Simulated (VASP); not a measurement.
# Sn2Sb3Te (P-3m1) in VASP: notebook, part 2 of 2

VASP 6.6.1.

**3. Relaxation of cell and atoms, PBE**

This run uses another cell than the first one, of 28.69 Å³/atom.

Contents of INCAR:

```
SYSTEM = Sn2Sb3Te
ALGO = Normal
EDIFF = 1E-6
EDIFFG = -0.08
ENCUT = 600
GGA = PE
IBRION = 2
ISIF = 3
ISMEAR = 0
LASPH = .True.
LCHARG = .False.
LREAL = .False.
LWAVE = .False.
NELM = 60
NSW = 36
PREC = Accurate
SIGMA = 0.2
```

Contents of KPOINTS:

```
k-points
0
Gamma
  4 4 2
  0 0 0
```

Contents of POSCAR:

```
Sn2Sb3Te
1.0
    4.3300000000      0.0000000000      0.0000000000
   -2.1650000000      3.7498900000      0.0000000000
    0.0000000000      0.0000000000     10.6000000000
Sn Sb Te
2 3 1
Direct
    0.6666666700      0.3333333300      0.3350000000
    0.3333333300      0.6666666700      0.6650000000
    0.3333333300      0.6666666700      0.1650000000
    0.6666666700      0.3333333300      0.8350000000
    0.0000000000      0.0000000000      0.5000000000
    0.0000000000      0.0000000000      0.0000000000
```

Potentials or basis: VASP PAW PBE potentials, release 64 (Sn_d, Sb, Te).

On the command line:

```console
$ cat potpaw_PBE.64/Sn_d/POTCAR potpaw_PBE.64/Sb/POTCAR potpaw_PBE.64/Te/POTCAR > POTCAR
$ mpirun -np 1 vasp_std > vasp.out
```

OUTCAR:

```text
SYSTEM = Sn2Sb3Te
   EDIFF = 1E-6
   EDIFFG = -0.08
   ENCUT = 600
   GGA = PE
   IBRION = 2
   ISIF = 3
   ISMEAR = 0
   LASPH = .True.
   LREAL = .False.
   NELM = 60
   NSW = 36
   PREC = Accurate

 ion  position               nearest neighbor table
   1  0.667  0.333  0.335-   5 3.05   5 3.05   5 3.05   3 3.08   3 3.08   3 3.08
   2  0.333  0.667  0.665-   5 3.05   5 3.05   5 3.05   4 3.08   4 3.08   4 3.08
   3  0.333  0.667  0.165-   6 3.05   6 3.05   6 3.05   1 3.08   1 3.08   1 3.08
   4  0.667  0.333  0.835-   6 3.05   6 3.05   6 3.05   2 3.08   2 3.08   2 3.08
   5  0.000  0.000  0.500-   1 3.05   2 3.05   1 3.05   2 3.05   1 3.05   2 3.05
   6  0.000  0.000  0.000-   3 3.05   4 3.05   4 3.05   3 3.05   4 3.05   3 3.05

  LATTYP: Found a hexagonal cell.
 ALAT       =     4.3300000000
 C/A-ratio  =     2.4480369515

  Lattice vectors:

 A1 = (   4.3300000000,   0.0000000000,   0.0000000000)
 A2 = (  -2.1650000000,   3.7498900000,   0.0000000000)
 A3 = (   0.0000000000,   0.0000000000,  10.6000000000)

Analysis of symmetry for initial positions (statically):
=====================================================================
 Subroutine PRICEL returns:
 Original cell was already a primitive cell.

 Routine SETGRP: Setting up the symmetry group for a
 hexagonal supercell.

 Subroutine GETGRP returns: Found 12 space group operations
 (whereof 12 operations were pure point group operations)
 out of a pool of 24 trial point group operations.

The static configuration has the point symmetry D_3d.

Analysis of symmetry for dynamics (positions and initial velocities):
=====================================================================
 Subroutine PRICEL returns:
 Original cell was already a primitive cell.

 Routine SETGRP: Setting up the symmetry group for a
 hexagonal supercell.

 Subroutine GETGRP returns: Found 12 space group operations
 (whereof 12 operations were pure point group operations)
 out of a pool of 24 trial point group operations.

The dynamic configuration has the point symmetry D_3d.

 Subroutine INISYM returns: Found 12 space group operations
 (whereof 12 operations are pure point group operations),
 and found     1 'primitive' translations

----------------------------------------------------------------------------------------

                                     Primitive cell

  volume of cell :     172.1125

  direct lattice vectors                    reciprocal lattice vectors
     4.330000000  0.000000000  0.000000000     0.230946882  0.133337245  0.000000000
    -2.165000000  3.749890000  0.000000000     0.000000000  0.266674489  0.000000000
     0.000000000  0.000000000 10.600000000     0.000000000  0.000000000  0.094339623

  length of vectors
     4.330000000  4.330000001 10.600000000     0.266674489  0.266674489  0.094339623

  position of ions in fractional coordinates (direct lattice)
     0.666666670  0.333333330  0.335000000
     0.333333330  0.666666670  0.665000000
     0.333333330  0.666666670  0.165000000
     0.666666670  0.333333330  0.835000000
     0.000000000  0.000000000  0.500000000
     0.000000000  0.000000000  0.000000000

  ion indices of the primitive-cell ions
   primitive index   ion index
                 1           1
                 2           2
                 3           3
                 4           4
                 5           5
                 6           6

----------------------------------------------------------------------------------------

 KPOINTS: k-points

Automatic generation of k-mesh.
 Grid dimensions read from file:
 generate k-points for:    4    4    2

 Generating k-lattice:

  Cartesian coordinates                     Fractional coordinates (reciprocal lattice)
     0.057736721  0.033334311  0.000000000     0.250000000 -0.000000000  0.000000000
     0.000000000  0.066668622  0.000000000     0.000000000  0.250000000  0.000000000
     0.000000000  0.000000000  0.047169811     0.000000000  0.000000000  0.500000000

  Length of vectors
     0.066668622  0.066668622  0.047169811

  Shift w.r.t. Gamma in fractional coordinates (k-lattice)
     0.000000000  0.000000000  0.000000000

 Subroutine IBZKPT returns following result:
 ===========================================

 Found      8 irreducible k-points:

 Following reciprocal coordinates:
            Coordinates               Weight
  0.000000  0.000000  0.000000      1.000000
  0.250000  0.000000  0.000000      6.000000
  0.500000  0.000000  0.000000      3.000000
  0.250000  0.250000  0.000000      6.000000
  0.000000  0.000000  0.500000      1.000000
  0.250000  0.000000  0.500000      6.000000
  0.500000  0.000000  0.500000      3.000000
  0.250000  0.250000  0.500000      6.000000
   k-points           NKPTS =      8   k-points in BZ     NKDIM =      8   number of bands    NBANDS=     29
   number of dos      NEDOS =    301   number of ions     NIONS =      6
   total plane-waves  NPLWV = 116640
   dimension x,y,z NGX =    36 NGY =   36 NGZ =   90
   dimension x,y,z NGXF=    72 NGYF=   72 NGZF=  180
   ions per type =               2   3   1
   NGX,Y,Z   is equivalent  to a cutoff of  13.82, 13.82, 14.12 a.u.
   NGXF,Y,Z  is equivalent  to a cutoff of  27.64, 27.64, 28.23 a.u.
 SYSTEM =  Sn2Sb3Te
   PREC   = accura    normal or accurate (medium, high low for compatibility)
   ISTART =      0    job   : 0-new  1-cont  2-samecut
   ICHARG =      2    charge: 1-file 2-atom 10-const
   ISPIN  =      1    spin polarized calculation?
   LNONCOLLINEAR =      F non collinear calculations
   LSORBIT =      F    spin-orbit coupling
   LASPH  =      T    aspherical Exc in radial PAW
   ENCUT  =  600.0 eV  44.10 Ry    6.64 a.u.   8.65  8.65 21.17*2*pi/ulx,y,z
   NELM   =     60;   NELMIN=  2; NELMDL= -5     # of ELM steps
   EDIFF  = 0.1E-05   stopping-criterion for ELM
   LREAL  =      F    real-space projection
   EDIFFG = -.8E-01   stopping-criterion for IOM
   NSW    =     36    number of steps for IOM
   IBRION =      2    ionic relax: 0-MD 1-quasi-New 2-CG
   NFREE  =      1    steps in history (QN), initial steepest desc. (CG)
   ISIF   =      3    stress and relaxation
   ISYM   =      2    0-nonsym 1-usesym 2-fastsym
   POTIM  = 0.5000    time-step for ionic-motion
   TEBEG  =    0.0;   TEEND  =   0.0 temperature during run
   PSTRESS=    0.0 pullay stress
   NELECT =      49.0000    total number of electrons
   NUPDOWN=      -1.0000    fix difference up-down
   EMIN   =  10.00;   EMAX   =-10.00  energy-range for DOS
   EFERMI =   0.00;   METHOD = LEGACY
   ISMEAR =     0;   SIGMA  =   0.20  broadening in eV -4-tet -1-fermi 0-gaus
   EFERMI_NEDOS =   21; number of points for ismear=-14 and -15
   IALGO  =     38    algorithm
   IMIX   =      4    mixing-type and parameters
     AMIX     =   0.40;   BMIX     =  1.00
     AMIX_MAG =   1.60;   BMIX_MAG =  1.00
  volume/ion in A,a.u.               =      28.69       193.58
  Fermi-wavevector in a.u.,A,eV,Ry     =   1.076968  2.035174 15.780852  1.159860
  Thomas-Fermi vector in A             =   2.212867
   LORBIT       =      0    0 simple, 1 ext, 2 COOP (PROOUT), +10 PAW based schemes
   GGA     = PE    functional components
   LHFCALC =     F    Hartree Fock is set to
   AEXX    =    0.0000 exact exchange contribution
   IVDW    =     0    specifies the selected vdW correction
   LEPSILON=     F    determine dielectric tensor
   LRPA    =     F    only Hartree local field effects (RPA)
 conjugate gradient relaxation of ions
 non-spin polarized calculation
 Gauss-broadening in eV      SIGMA  =   0.20
  energy-cutoff  :      600.00
  volume of cell :      172.11
 maximum number of plane-waves:      5778
 NGX is ok and might be reduce to    36

--------------------------------------- Ionic step        1  -------------------------------------------

 number of electron      48.9999998 magnetization

 Free energy of the ion-electron system (eV)
  ---------------------------------------------------
  ext. energy  EPLUGINS =         0.00000000
  ---------------------------------------------------
  free energy    TOTEN  =       -23.04992375 eV

  energy without entropy =      -23.01785955  energy(sigma->0) =      -23.03389165

------------------------ aborting loop because EDIFF is reached ----------------------------------------

  FORCE on cell =-STRESS in cart. coord.  units (eV):
  Direction    XX          YY          ZZ          XY          YZ          ZX
  --------------------------------------------------------------------------------------
  -------------------------------------------------------------------------------------
  Total        3.1651072      3.1651072      2.2845909      0.0000000      0.0000000      0.0000000
  in kB       29.4636619     29.4636619     21.2670246      0.0000000      0.0000000      0.0000000
  external PRESSURE =      26.7314495 kB  Pullay stress =       0.0000000 kB
[... 145 lines left out ...]
  energy  without entropy=      -23.1186730400  energy(sigma->0) =      -23.13776161

--------------------------------------- Ionic step        5  -------------------------------------------

 number of electron      49.0000006 magnetization

 Free energy of the ion-electron system (eV)
  ---------------------------------------------------
  ext. energy  EPLUGINS =         0.00000000
  ---------------------------------------------------
  free energy    TOTEN  =       -23.18231762 eV

  energy without entropy =      -23.15526600  energy(sigma->0) =      -23.16879181

 E-fermi :   7.1477     XC(G=0):  -9.7010

 val. band max:        7.1375251004   @ k =   0.0000   0.0000   0.0000
 cond. band min:       7.2363079667   @ k =   0.0000   0.0000   0.0000
 fundamental gap:      0.0987828663
 Fermi energy:         7.1476915359

 k-point     1 :       0.0000    0.0000    0.0000
  band No.  band energies     occupation
      1     -14.3070      2.00000
      2     -14.3070      2.00000
      3     -14.3042      2.00000
      4     -14.3042      2.00000
      5     -14.2909      2.00000
      6     -14.2905      2.00000
[... 278 lines left out ...]
  FREE ENERGIE OF THE ION-ELECTRON SYSTEM (eV)
  ---------------------------------------------------
  free  energy   TOTEN  =       -23.1823176187 eV

  energy  without entropy=      -23.1552659958  energy(sigma->0) =      -23.16879181

 reached required accuracy - stopping structural energy minimisation
```

Run time: 6.9 min. Hardware: 1 thread of Intel Xeon Platinum 8259CL at 2.50GHz (Skylake/Cascade Lake), shared host; peak memory 0.37 GiB.

What came out:

```yaml
Free_energy: -23.1823 eV
Relaxed_volume: 29.81 Å³/atom
Relaxed_cell: a = 4.429 Å, b = 4.429 Å, c = 10.530 Å, α = 90.00°, β = 90.00°, γ = 120.00°
Space_group_after_relaxing_to_0.1_Å: P-3m1 (No. 164)
Energy_gained_by_relaxing: 22.1 meV/atom
Ionic_steps: 5
Pressure_after_relaxing: 0.2 GPa
Largest_force_after_relaxing: 0.079 eV/Å
Band_gap_on_the_k_mesh: zero (an odd number of electrons rules out a gap without spin polarisation)
```

Forces on the atoms (eV/Å):
```
Sn   0.000  0.000  0.079
Sn   0.000  0.000 -0.079
Sb   0.000  0.000  0.055
Sb   0.000  0.000 -0.055
Sb   0.000  0.000  0.000
Te   0.000  0.000  0.000
```

Stress tensor (GPa, compression positive):
```
0.10 0.00 0.00
0.00 0.10 0.00
0.00 0.00 0.27
```

Step by step:
| step | energy change (eV) | largest force (eV/Å) | pressure (GPa) | volume (Å³) |
| --- | --- | --- | --- | --- |
| 1 | 0.0000 | 0.6453 | 2.67 | 172.11 |
| 2 | -0.0817 | 0.3154 | -1.12 | 184.31 |
| 3 | -0.0895 | 0.3839 | -0.34 | 181.35 |
| 4 | -0.1069 | 0.3115 | -0.25 | 180.73 |
| 5 | -0.1324 | 0.0789 | 0.16 | 178.85 |

Final structure:
```
CELL_PARAMETERS angstrom
4.42855 0.00000 0.00000
-2.21428 3.83524 0.00000
0.00000 0.00000 10.52999
ATOMIC_POSITIONS crystal
Sn 0.66667 0.33333 0.33518
Sn 0.33333 0.66667 0.66482
Sb 0.33333 0.66667 0.17474
Sb 0.66667 0.33333 0.82526
Sb 0.00000 0.00000 0.50000
Te 0.00000 0.00000 0.00000
```

Levels at points of the mesh, in eV from the Fermi level:
```csv
k point,band 22,band 23,band 24,band 25,band 26,band 27
"(0.00, 0.00, 0.00)",-0.92,-0.92,-0.01,0.09,0.34,0.34
"(0.50, 0.00, 0.00)",-2.19,-1.81,-1.53,-1.32,1.25,1.99
"(0.00, 0.00, 0.50)",-0.57,-0.57,-0.53,-0.18,-0.18,0.63
"(0.50, 0.00, 0.50)",-2.41,-0.46,-0.36,-0.28,-0.08,0.44
```

Caveat: the k points lie up to 0.41 Å⁻¹ apart in the final cell, too coarse for converged energies and pressures of a metal; spin-orbit coupling is left out, which moves the levels of the heavy elements; an odd number of electrons without spin polarisation forces a metal; a magnetic or distorted state may lie lower; the relaxation stopped at a loose force limit of 0.08 eV/Å, so its end isn't a converged minimum.

**4. Relaxation of cell and atoms, PBE**

This run uses another cell than the first one, of 36.88 Å³/atom.

Contents of INCAR:

```
SYSTEM = Sn2Sb3Te
  ALGO = Normal
  EDIFF = 1E-7
  EDIFFG = -0.08
  ENCUT = 600
  GGA = PE
  IBRION = 2
  ISIF = 3
  ISMEAR = 0
  LASPH = .TRUE.
  LCHARG = .FALSE.
  LREAL = .FALSE.
  LWAVE = .FALSE.
  NELM = 60
  NSW = 36
  PREC = Accurate
  SIGMA = 0.2
```

Contents of KPOINTS:

```
k-points
0
G
  4 4 2
  0 0 0
```

Contents of POSCAR:

```
Sn2Sb3Te
1.0
    4.8191523600      0.0000000000      0.0000000000
   -2.4095761800      4.1735083600      0.0000000000
    0.0000000000      0.0000000000     11.0022421500
Sn Sb Te
2 3 1
Direct
    0.3333333300      0.6666666700      0.3241748600
    0.6666666700      0.3333333300      0.6758251400
    0.0000000000      0.0000000000      0.2892344600
    0.0000000000      0.0000000000      0.7107655400
    0.0000000000      0.0000000000      0.0000000000
    0.0000000000      0.0000000000      0.5000000000
```

On the command line:

```console
$ cat potpaw_PBE.64/Sn_d/POTCAR potpaw_PBE.64/Sb/POTCAR potpaw_PBE.64/Te/POTCAR > POTCAR
$ mpirun -np 1 vasp_std > vasp.out
```

Run time: 44 min. Hardware: 1 thread of Intel Xeon Platinum 8259CL at 2.50GHz (Skylake/Cascade Lake), shared host; peak memory 0.43 GiB.

Results (log left out):

* Free energy: -21.7936 eV
* Relaxed volume: 36.25 Å³/atom
* Relaxed cell: a = 4.411 Å, b = 4.411 Å, c = 12.907 Å, α = 90.00°, β = 90.00°, γ = 120.00°
* Space group after relaxing (to 0.1 Å): P-3m1 (No. 164)
* Energy gained by relaxing: 1116.1 meV/atom
* Ionic steps: 18
* Pressure after relaxing: 0.0 GPa
* Largest force after relaxing: 0.046 eV/Å
* Band gap on the k mesh: zero (an odd number of electrons rules out a gap without spin polarisation)

Forces in eV/Å, atoms in the order of the input:
```
Sn   0.000  0.000  0.046
Sn   0.000  0.000 -0.046
Sb   0.000  0.000  0.004
Sb   0.000  0.000 -0.004
Sb   0.000  0.000  0.000
Te   0.000  0.000  0.000
```

The path:
```
step  energy change (eV)  largest force (eV/Å)  pressure (GPa)  volume (Å³)
   1              0.0000               10.5142           15.09       221.29
   2             -3.4419                0.0364           -4.96       346.89
   3             -5.0984                1.1449           -2.17       280.94
   4             -5.1049                1.2084           -1.99       279.13
   5             -5.1073                1.3295           -1.66       275.92
   6             -5.4224                1.4508           -0.92       260.92
   7             -5.8815                1.6479            3.52       219.16
   8             -6.0088                1.4655            3.50       217.36
   9             -6.3059                0.7983            3.51       211.94
  10             -6.3251                1.1582            4.53       201.11
  11             -6.4321                0.4455            3.77       206.62
  12             -6.6229                0.3086            1.70       213.16
  13             -6.6789                0.1132           -0.79       223.24
  14             -6.6882                0.1630           -0.20       220.57
  15             -6.6883                0.1683           -0.14       220.29
  16             -6.6896                0.1563           -0.12       220.01
  17             -6.6931                0.1198           -0.08       219.18
  18             -6.6965                0.0457            0.03       217.52
```

Final structure:
```
Sn Sb Te
1.0
     4.41137    0.00000    0.00000
    -2.20568    3.82036    0.00000
     0.00000    0.00000   12.90679
Sn Sb Te
2 3 1
Direct
  0.33333 0.66667 0.34021
  0.66667 0.33333 0.65979
  0.00000 0.00000 0.21844
  0.00000 0.00000 0.78156
  0.00000 0.00000 0.00000
  0.00000 0.00000 0.50000
```

Levels at points of the mesh, in eV from the Fermi level:
```tsv
k point	band 22	band 23	band 24	band 25	band 26	band 27
(0.00, 0.00, 0.00)	-0.41	-0.18	-0.18	0.43	1.46	1.46
(0.50, 0.00, 0.00)	-1.60	-1.30	-0.86	-0.71	0.30	0.80
(0.00, 0.00, 0.50)	-0.65	0.19	0.19	0.87	1.12	1.12
(0.50, 0.00, 0.50)	-1.75	-0.84	-0.53	-0.23	0.44	1.04
```

Caveat: the k points lie up to 0.41 Å⁻¹ apart in the final cell, too coarse for converged energies and pressures of a metal; a cell axis changed by over 15 % at a fixed basis, so the end point is rough; spin-orbit coupling is left out, which moves the levels of the heavy elements; an odd number of electrons without spin polarisation forces a metal; a magnetic or distorted state may lie lower; the relaxation stopped at a loose force limit of 0.08 eV/Å, so its end isn't a converged minimum.

**5. The runs side by side**

| task | cell | k mesh | cutoff (eV) | gap on the mesh (eV) | pressure (GPa) | relaxed volume (Å³/atom) | largest force (eV/Å) |
| --- | --- | --- | --- | --- | --- | --- | --- |
| single point | a = 4.430, b = 4.430, c = 10.801 Å, angles 90.0, 90.0, 120.0°, 6 atoms, atomic positions A | 6 × 6 × 2 | 520 | none | 0.1 | - | 0.02 |
| relaxation of cell and atoms | relaxed from a = 4.330, b = 4.330, c = 10.600 Å, angles 90.0, 90.0, 120.0°, 6 atoms, atomic positions B | 4 × 4 × 2 | 600 | none | 0.2 | 29.81 | 0.08 |
| relaxation of cell and atoms | relaxed from a = 4.819, b = 4.819, c = 11.002 Å, angles 90.0, 90.0, 120.0°, 6 atoms, atomic positions C | 4 × 4 × 2 | 600 | none | 0.0 | 36.25 | 0.05 |

Alike in all rows: level PBE; potentials or basis VASP PAW PBE potentials, release 64 (Sn_d, Sb, Te); no spin polarisation; smearing gaussian 0.2 eV.

Caveats: some runs use coarse meshes; spin-orbit coupling is left out, which moves the levels of the heavy elements; an odd number of electrons without spin polarisation forces a metal; a magnetic or distorted state may lie lower; the relaxation stopped at a loose force limit of 0.08 eV/Å, so its end isn't a converged minimum (at least some runs); a cell axis changed by over 15 % at a fixed basis, so the end point is rough (at least some runs).

Total energies depend on the potentials used, so only differences within one code and one set of settings carry meaning.

The gap in the log of VASP goes by the Fermi energy; the results here count the filled bands.